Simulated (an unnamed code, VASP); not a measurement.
# One calculation of SrTiO3, two programs

```xyz
30
Lattice="5.4871 0.0000 0.0000 0.0000 5.4871 0.0000 0.0000 0.0000 24.7608" Properties=species:S:1:pos:R:3 pbc="T T T"
Sr    2.7435    0.0000    7.5000
Sr    0.0000    2.7435    7.5000
Sr    0.0000    2.7435   11.4043
Sr    2.7435    0.0000   11.4043
Sr    2.7435    0.0000   15.3086
Sr    0.0000    2.7435   15.3086
O     0.0000    0.0000    7.5000
O     2.7435    2.7435    7.5000
O     4.2505    3.9801    9.4522
O     1.5070    4.2505    9.4522
O     1.2365    1.5070    9.4522
O     3.9801    1.2365    9.4522
O     2.7435    2.7435   11.4043
O     0.0000    0.0000   11.4043
O     1.5070    1.2365   13.3565
O     4.2505    1.5070   13.3565
O     3.9801    4.2505   13.3565
O     1.2365    3.9801   13.3565
O     0.0000    0.0000   15.3086
O     2.7435    2.7435   15.3086
O     4.2505    3.9801   17.2608
O     1.5070    4.2505   17.2608
O     1.2365    1.5070   17.2608
O     3.9801    1.2365   17.2608
Ti    2.7435    2.7435    9.4522
Ti    0.0000    0.0000    9.4522
Ti    0.0000    0.0000   13.3565
Ti    2.7435    2.7435   13.3565
Ti    2.7435    2.7435   17.2608
Ti    0.0000    0.0000   17.2608
```

Alike in both runs: task relaxation of the atoms; functional PBEsol; k mesh 5 × 5 × 1; occupations gaussian, width 0.05 eV; no spin polarisation.

|  | VASP | unnamed code |
| --- | --- | --- |
| version | VASP 6.6.1 | unnamed code |
| potentials or method | VASP PAW PBE potentials, release 64 (Sr_sv, O, Ti_sv) | scalar-relativistic, plane waves, PAW |
| plane-wave cutoff (eV) | 520 | 420 |
| valence electrons in the cell | 240 | 240 |

The unnamed code gave:

```
gap on the k mesh at the Fermi level, each at its own relaxed structure (eV) : 0.73
```

**Question.** Estimate VASP's values.

**Answer.** gap on the k mesh at the Fermi level, each at its own relaxed structure (eV): 0.68.

VASP's potentials were made for PBE, not for PBEsol. The unnamed code's warnings: xc potential rough in thin density.

How long it took:

|  | VASP | unnamed code |
| --- | --- | --- |
| wall time | not given | 300 s |
| run on | 1 MPI rank | 4 threads |
| processor | AMD EPYC 7R13 (Zen 3) | Intel Xeon at 2.5 GHz (Skylake/Cascade Lake) |
| GPUs | 1 NVIDIA H100 GPU | none |
| launch command | `mpirun -np 1 vasp_std > vasp.out` | `dft run input.yaml --threads 4 --pin off --max-ram 10240MiB --backend cpu --events-out ev --progress --plain --runs-dir out` |

Each time is that of a single run on a host shared with other jobs, which can slow it. The unnamed code's time covers its whole relaxation, of 6 steps. The unnamed code was a development build. These times show the scale of the cost.
